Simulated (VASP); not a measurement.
Crystal: Tl.

```
CELL_PARAMETERS angstrom
0.00000 3.24923 3.24923
3.24923 0.00000 3.24923
3.24923 3.24923 0.00000
ATOMIC_POSITIONS crystal
Tl 0.50000 0.50000 0.50000
Tl 0.75000 0.75000 0.75000
```

This isn't the form of Tl at room conditions, which is hcp.

```yaml
Program: VASP 6.6.1
Task: relaxation of cell and atoms
Functional: PBE
Potentials_or_basis: VASP PAW PBE potentials, release 64 (Tl_d)
Cutoff: 600 eV
k_mesh: 4 × 4 × 4
Occupations: gaussian, width 0.1 eV
Spin: no spin polarisation
```

At the start: pressure 6.9 GPa; volume 34.30 Å³/atom.

Where does the relaxation end?

Over 3 steps the energy falls by 168.1 meV/atom and the volume is 44.17 Å³/atom (+28.8 %); space group Fd-3m (No. 227, to 0.1 Å) before and after.

Step by step:
| step | energy change (eV) | largest force (eV/Å) | pressure (GPa) | volume (Å³) |
| --- | --- | --- | --- | --- |
| 1 | 0.0000 | 0.0000 | 6.93 | 68.61 |
| 2 | -0.3291 | 0.0000 | 0.70 | 84.42 |
| 3 | -0.3362 | 0.0000 | -0.07 | 88.35 |

Final structure:
```
Tl
1.0
     0.00000    3.53498    3.53498
     3.53498    0.00000    3.53498
     3.53498    3.53498    0.00000
Tl
2
Direct
  0.50000 0.50000 0.50000
  0.75000 0.75000 0.75000
```

Caveat: the k points lie up to 0.38 Å⁻¹ apart in the final cell, too coarse for converged energies and pressures of a metal; the volume moved by over 15 % at a fixed basis, so the end points are rough.

The PBE cell relaxation behind this (2 atoms in its input) took 19 s (wall time) on one MPI rank of Intel Xeon 6975P-C (Granite Rapids). The command was `mpirun -np 1 vasp_std > vasp.out`. The host was shared, so the time is rough.
